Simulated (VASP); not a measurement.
A run of VASP 6.6.1 is set up as follows.

The input POSCAR:

```
SrO
1.0
    0.0000000000      2.5803147778      2.5932163517
    2.5803147778      0.0000000000      2.5932163517
    2.5803147778      2.5803147778      0.0000000000
Sr O
1 1
Direct
    0.5000000000      0.5000000000      0.5000000000
    0.0000000000      0.0000000000      0.0000000000
```

The input INCAR.step1:

```
PREC     = Accurate       # precision mode
ENCUT    = 660            # plane-wave cutoff, eV
ISMEAR   = 0              # smearing method
SIGMA    = 0.01           # smearing width, eV
LREAL    = F              # projectors in reciprocal space
LASPH    = T              # aspherical terms in the spheres
NELM     = 120            # most SCF steps
NBANDS   = 15             # bands
GGA      = PE             # functional
ALGO     = Normal         # electronic algorithm
EDIFF    = 1E-5           # SCF threshold, eV
LWAVE    = T              # write WAVECAR
LCHARG   = F              # write CHGCAR
GGA_COMPAT= F
```

The input INCAR.step2:

```
PREC     = Accurate       # precision mode
ENCUT    = 660            # plane-wave cutoff, eV
EDIFF    = 1E-6           # SCF threshold, eV
ISMEAR   = 0              # smearing method
SIGMA    = 0.01           # smearing width, eV
LREAL    = F              # projectors in reciprocal space
LASPH    = T              # aspherical terms in the spheres
NELM     = 120            # most SCF steps
ALGO     = Normal         # electronic algorithm
ISIF     = 2              # what is computed and relaxed
LWAVE    = F              # write WAVECAR
LCHARG   = F              # write CHGCAR
METAGGA  = R2SCAN         # meta-GGA
LMIXTAU  = T            
NBANDS   = 15             # bands
ISTART   = 1            
GGA_COMPAT= F
```

The input KPOINTS:

```
Automatic mesh
0
Gamma
  8 8 8
```

Potentials or basis: VASP PAW PBE potentials, release 64 (Sr_sv, O).

Launch:

```console
$ cat potpaw_PBE.64/Sr_sv/POTCAR potpaw_PBE.64/O/POTCAR > POTCAR
$ cp INCAR.step1 INCAR
$ mpirun -np 1 vasp_std > vasp.out
$ cp INCAR.step2 INCAR
$ mpirun -np 1 vasp_std > vasp.out
```

Q: Predict the band gap on the k mesh.

A: 3.74 eV (least direct gap 3.84 eV).

Q: Predict the pressure.

A: -0.1 GPa.

Stress tensor (GPa, compression positive):
```
 0.12  0.00  0.00
 0.00  0.12  0.00
 0.00  0.00 -0.55
```

Caveat: the cell differs from its parent crystal (z stretched by +0.5 %, x and y held); the PAW data sets were made with another functional, which shifts forces and pressure a little. A k mesh can miss the band edges.

The r2SCAN single point behind this (2 atoms in its input) took 3.6 min on one MPI rank of Intel Xeon 8481C. The host was shared with other jobs.
